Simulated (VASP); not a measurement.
Input of a VASP 6.6.1 run:

The input INCAR:

```
PREC = Accurate ; ENCUT = 600
EDIFF = 1E-7 ; ISMEAR = -1
SIGMA = 0.1 ; LREAL = F
LASPH = T ; NELM = 100
ALGO = Normal ; ISIF = 3
LWAVE = F ; LCHARG = F
GGA = B5 ; ALDAX = 1.0
AGGAX = 1.0 ; AGGAC = 1.0
ALDAC = 0.0 ; IBRION = 2
NSW = 80 ; EDIFFG = -0.01
```

The input KPOINTS:

```
regular mesh
0
Gamma
  9 9 13
```

File POSCAR:

```
Mn
1.0
    4.0493320461      0.0000000000      0.0000000000
   -2.0246660230      3.5068244202      0.0000000000
    0.0000000000      0.0000000000      2.4822405442
Mn
3
Direct
    0.0000000000      0.0000000000      0.0000000000
    0.3333333333      0.6666666667      0.5000000000
    0.6666666667      0.3333333333      0.5000000000
```

Potentials or basis: VASP PAW PBE potentials, release 64 (Mn_pv).

The run is started by

```bash
$ cat potpaw_PBE.64/Mn_pv/POTCAR > POTCAR
$ mpirun -np 1 vasp_std > vasp.out
```

Q: Estimate the relaxed volume.

A: 11.19 Å³/atom.

Q: Estimate the relaxed cell.

A: a = 3.948 Å, b = 3.948 Å, c = 2.488 Å, α = 90.00°, β = 90.00°, γ = 120.00°.

The path:
```tsv
step	energy change (eV)	largest force (eV/Å)	pressure (GPa)	volume (Å³)
1	0.0000	0.0000	-10.79	35.25
2	0.0535	0.0000	19.60	31.36
3	-0.0689	0.0000	0.41	33.50
4	-0.0690	0.0000	0.67	33.47
5	-0.0742	0.0000	0.24	33.54
6	-0.0743	0.0000	0.17	33.56
7	-0.0743	0.0000	0.19	33.56
8	-0.0743	0.0000	-0.25	33.61
9	-0.0744	0.0000	-0.02	33.58
```

Caveat: the highest band is partly filled, so the run has too few bands; the PAW data sets were made with another functional, which shifts forces and pressure a little; the run has no spin polarisation. Spin polarisation is off, so any magnetic state and its effect on volume and gap are missing.

The BLYP cell relaxation behind this (3 atoms in its input) took 4 min on one MPI rank of Intel Xeon 6975P-C (Granite Rapids). The host was shared with other jobs, which can slow a run.
